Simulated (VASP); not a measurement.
ZrSi11O23 (a cell with a defect), 35 atoms in the cell. The cell holds a defect, 35 atoms: a = 7.454 Å, b = 7.454 Å, c = 10.042 Å, α = 70.32°, β = 70.32°, γ = 71.37°. 

```yaml
Program: VASP 6.6.1
Task: single point
Functional: PBE
Potentials_or_basis: VASP PAW PBE potentials, release 64 (Si, O, Zr_sv)
Cutoff: 520 eV
k_mesh: 1 × 1 × 1
Occupations: fermi-dirac, width 0.01 eV
Spin: no spin polarisation
Dipole_correction: no
Further_INCAR_settings: LREAL = Auto; ALGO = Normal; EDIFF = 1e-06; NBANDS = 120
```

Potentials or basis: VASP PAW PBE potentials, release 64 (Si, O, Zr_sv).

Command:

```sh
$ cat potpaw_PBE.64/Si/POTCAR potpaw_PBE.64/O/POTCAR potpaw_PBE.64/Zr_sv/POTCAR > POTCAR
$ mpirun -np 1 vasp_gam > vasp.out
```

Hardware: 1 thread of Intel Xeon 8481C, with other jobs on the host.

How long does it take, and how much memory?

Run time: 3.4 min on 1 thread of Intel Xeon 8481C, with other jobs on the host, peak memory 0.52 GiB. Counts: scf iterations 17, k points 1.
